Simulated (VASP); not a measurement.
The system is Pt.

```
Pt
1.0
     0.00000    1.96155    1.96155
     1.96155    0.00000    1.96155
     1.96155    1.96155    0.00000
Pt
1
Direct
  0.00000 0.00000 0.00000
```

```yaml
Program: VASP 6.6.1
Task: relaxation of cell and atoms
Functional: LDA
Potentials_or_basis: VASP PAW LDA potentials, release 64 (Pt)
Cutoff: 500 eV
k_mesh: 17 × 17 × 17
Occupations: fermi-dirac, width 0.05 eV
Spin: no spin polarisation
```

At the start: pressure -5.8 GPa; volume 15.09 Å³/atom.

Task: How do energy, volume and symmetry change on relaxing?

Result: Over 4 steps the energy falls by 5.5 meV/atom and the volume is 14.80 Å³/atom (-2.0 %); space group Fm-3m (No. 225, to 0.1 Å) before and after.

The path:
```tsv
step	energy change (eV)	largest force (eV/Å)	pressure (GPa)	volume (Å³)
1	0.0000	0.0000	-5.79	15.09
2	0.0489	0.0000	21.58	13.93
3	-0.0055	0.0000	-0.15	14.80
4	-0.0055	0.0000	-0.02	14.80
```

Final structure:
```yaml
crystal:
  lattice:
    - [0.00000, 1.94856, 1.94856]
    - [1.94856, 0.00000, 1.94856]
    - [1.94856, 1.94856, 0.00000]
  atoms:
    - { symbol: Pt, position: [0.00000, 0.00000, 0.00000] }
```

Cost: the LDA cell relaxation behind this took 33 s of wall time on one MPI rank of Intel Xeon (Emerald Rapids). Launch command: `mpirun -np 1 vasp_std > vasp.out`. The host was shared with other jobs, which can slow a run.
